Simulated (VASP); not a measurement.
A run of VASP 6.6.1 is set up as follows.

Contents of POSCAR:

```
InSb
1.0
    0.0000000000      3.3200000000      3.3200000000
    3.3200000000      0.0000000000      3.3200000000
    3.3200000000      3.3200000000      0.0000000000
In Sb
1 1
Direct
    0.0052170205      0.0052170205      0.0052170205
    0.2500000000      0.2500000000      0.2500000000
```

Contents of INCAR.step1:

```
SYSTEM = InSb
ALGO = Normal
EDIFF = 1E-5
ENCUT = 520
GGA = PE
ISIF = 2
ISMEAR = -1
LASPH = .TRUE.
LCHARG = .FALSE.
LREAL = .FALSE.
LWAVE = .TRUE.
NBANDS = 16
NELM = 100
PREC = Accurate
SIGMA = 0.05
```

The input INCAR.step2:

```
SYSTEM = InSb
ALGO = Normal
EDIFF = 1E-7
ENCUT = 520
GGA = PE
HFSCREEN = 0.2079
ISIF = 2
ISMEAR = -1
ISTART = 1
LASPH = .TRUE.
LCHARG = .FALSE.
LHFCALC = .TRUE.
LREAL = .FALSE.
LWAVE = .FALSE.
NBANDS = 16
NELM = 100
PREC = Accurate
PRECFOCK = Normal
SIGMA = 0.05
```

Contents of KPOINTS:

```
k-points
0
G
  4 4 4
  0 0 0
```

Potentials or basis: VASP PAW PBE potentials, release 64 (In_d, Sb).

Launch:

```sh
$ cat potpaw_PBE.64/In_d/POTCAR potpaw_PBE.64/Sb/POTCAR > POTCAR
$ cp INCAR.step1 INCAR
$ mpirun -np 1 vasp_std > vasp.out
$ cp INCAR.step2 INCAR
$ mpirun -np 1 vasp_std > vasp.out
```

**Question.** Predict the largest force.

**Answer.** 0.371 eV/Å.

**Question.** Estimate the band gap on the k mesh.

**Answer.** Zero (filled and empty bands touch).

**Question.** Estimate the pressure.

**Answer.** -1.6 GPa.

Stress tensor (GPa, compression positive):
```
-1.60  0.47  0.47
 0.47 -1.60  0.47
 0.47  0.47 -1.60
```

Caveat: the k points lie up to 0.41 Å⁻¹ apart; the PAW data sets were made with another functional, which shifts forces and pressure a little; spin-orbit coupling is left out, which moves the levels of the heavy elements.

Time and hardware: the HSE06 single point behind this (2 atoms in its input) took 35 min of wall time on one MPI rank of Intel Xeon Platinum 8375C (Ice Lake). The host was shared with other jobs.
